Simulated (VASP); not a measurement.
Write the native input for VASP 6.6.1 that does the following.

```
Task                   : single point
Functional             : r2SCAN
Dispersion             : rVV10
Potentials or basis    : VASP PAW PBE potentials, release 64 (Se)
Cutoff                 : 550 eV
k mesh                 : 21 × 21 × 21
Occupations            : gaussian, width 0.1 eV
Spin                   : no spin polarisation
Dipole correction      : no
Further INCAR settings : ALGO = Normal; EDIFF = 1e-06; NBANDS = 9
```

Se:

```
Se
1.0
     1.91214    1.10398    0.95916
    -1.91214    1.10398    0.95916
     0.00000   -2.20795    0.95916
Se
1
Direct
  0.00000 0.00000 0.00000
```

One way to write it, as run:

POSCAR

```
Se
1.0
    1.9121437308      1.1039766977      0.9591619009
   -1.9121437308      1.1039766977      0.9591619009
    0.0000000000     -2.2079533954      0.9591619009
Se
1
Direct
    0.0000000000      0.0000000000      0.0000000000
```

INCAR.step1

```
PREC = Accurate
ENCUT = 550
ISMEAR = 0
SIGMA = 0.1
LREAL = F
LASPH = T
NELM = 120
NBANDS = 9
GGA = PE
ALGO = Normal
EDIFF = 1E-5
LWAVE = T
LCHARG = F
GGA_COMPAT = F
```

INCAR.step2

```
PREC = Accurate
ENCUT = 550
EDIFF = 1E-6
ISMEAR = 0
SIGMA = 0.1
LREAL = F
LASPH = T
NELM = 120
ALGO = Normal
ISIF = 2
LWAVE = F
LCHARG = F
METAGGA = R2SCAN
LMIXTAU = T
LUSE_VDW = T
IVDW_NL = 2
BPARAM = 11.95
CPARAM = 0.0093
NBANDS = 9
ISTART = 1
GGA_COMPAT = F
```

KPOINTS

```
Automatic mesh
0
Gamma
  21 21 21
```

Potentials or basis: VASP PAW PBE potentials, release 64 (Se).

Launch:

```sh
$ cat potpaw_PBE.64/Se/POTCAR > POTCAR
$ cp INCAR.step1 INCAR
$ mpirun -np 1 vasp_std > vasp.out
$ cp INCAR.step2 INCAR
$ mpirun -np 1 vasp_std > vasp.out
```

Results of the run:

* Pressure: 126.7 GPa
* Band gap on the k mesh: zero (bands 3 and 4 overlap by 13.84 eV)

Caveat: the cell stands under pressure; the PAW data sets were made with another functional, which shifts forces and pressure a little.

Wall time 3.7 min on 1 thread of Intel(R) Xeon(R) Processor (Emerald Rapids), with other jobs on the host, peak memory 0.25 GiB.
